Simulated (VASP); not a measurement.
A run of VASP 6.6.1 is set up as follows.

File INCAR:

```
SYSTEM = TiB3
PREC     = Accurate       ! precision mode
ENCUT    = 500            ! plane-wave cutoff, eV
EDIFF    = 1E-6           ! SCF threshold, eV
ISMEAR   = 0              ! smearing method
SIGMA    = 0.1            ! smearing width, eV
LREAL    = .FALSE.        ! projectors in reciprocal space
LASPH    = .TRUE.         ! aspherical terms in the spheres
NELM     = 120            ! most SCF steps
ALGO     = Normal         ! electronic algorithm
ISIF     = 2              ! what is computed and relaxed
LWAVE    = .FALSE.        ! write WAVECAR
LCHARG   = .FALSE.        ! write CHGCAR
GGA      = PE             ! functional
NBANDS   = 18             ! bands
GGA_COMPAT= .FALSE.
```

KPOINTS

```
regular mesh
0
G
  12 12 10
  0 0 0
```

The input POSCAR:

```
TiB3
1.0
    3.7341798221      0.0000000000      0.0000000000
   -1.8670899111      3.2338945882      0.0000000000
    0.0000000000      0.0000000000      4.3358757550
Ti B
1 3
Direct
    0.0000000000      0.0000000000      0.0000000000
    0.0000000000      0.0000000000      0.5000000000
    0.3333333333      0.6666666667      0.0000000000
    0.6666666667      0.3333333333      0.0000000000
```

Potentials or basis: VASP PAW PBE potentials, release 64 (Ti_sv, B).

Command:

```bash
$ cat potpaw_PBE.64/Ti_sv/POTCAR potpaw_PBE.64/B/POTCAR > POTCAR
$ mpirun -np 1 vasp_std > vasp.out
```

Estimate the band gap on the k mesh.

zero (an odd number of electrons rules out a gap without spin polarisation).

Estimate the pressure.

-0.2 GPa.

Stress tensor (GPa, compression positive):
```
-0.20  0.00  0.00
 0.00 -0.20  0.00
 0.00  0.00 -0.10
```

Caveat: an odd number of electrons without spin polarisation forces a metal; a magnetic or distorted state may lie lower.

Cost: the PBE single point behind this (4 atoms in its input) needed 1.8 min on one MPI rank of Intel Xeon (Emerald Rapids). The host was shared with other jobs.
